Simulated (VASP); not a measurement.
Runs of VASP 6.6.1 on Bi. The structure is that of space group Fm-3m (No. 225), or close to it. The cells are those of the table. The cell was generated, and may not be a known phase.

```tsv
task	cell	k mesh	cutoff (eV)	gap on the mesh (eV)	pressure (GPa)	relaxed volume (Å³/atom)
single point	a = 5.427 Å, angles 60.0°, 3 atoms	10 × 10 × 10	520	none	(a)	-
single point	a = 5.422 Å, angles 60.0°, 3 atoms	6 × 6 × 6	520	none	0.2	-
single point	a = 4.431 Å, angles 60.0°, 3 atoms	6 × 6 × 6	520	none	99.3	-
relaxation of cell and atoms	relaxed from a = 4.431 Å, angles 60.0°, 3 atoms	6 × 6 × 6	600	none	0.1	37.57
relaxation of cell and atoms	relaxed from a = 5.422 Å, angles 60.0°, 3 atoms	10 × 10 × 10	600	none	0.0	(b)
```

Alike in all rows: level PBE; potentials or basis VASP PAW PBE potentials, release 64 (Bi_d); no spin polarisation; smearing gaussian 0.1 eV.

Problem. Fill in the values left out.

Solution. (a) -0.1; (b) 37.68.

Caveats: spin-orbit coupling is left out, which moves the levels of the heavy elements; the cell stands under pressure (at least some runs); the volume moved by over 15 % at a fixed basis, so the end points are rough (at least some runs).

A k mesh can miss the band edges, and the runs leave out spin-orbit coupling on Bi.

A gap of «none» marks levels without a gap at the run's occupations.

Wall time of the runs with 3 atoms in the input: PBE single point (3 runs), 20 s to 1.8 min each; PBE cell relaxation (2 runs), 1.7 to 3.6 min each. They ran on one MPI rank of Intel Xeon 6975P-C (Granite Rapids). Launch command: `mpirun -np 1 vasp_std > vasp.out`. This isn't a like-for-like benchmark. The hosts were shared with other jobs, which can slow a run.
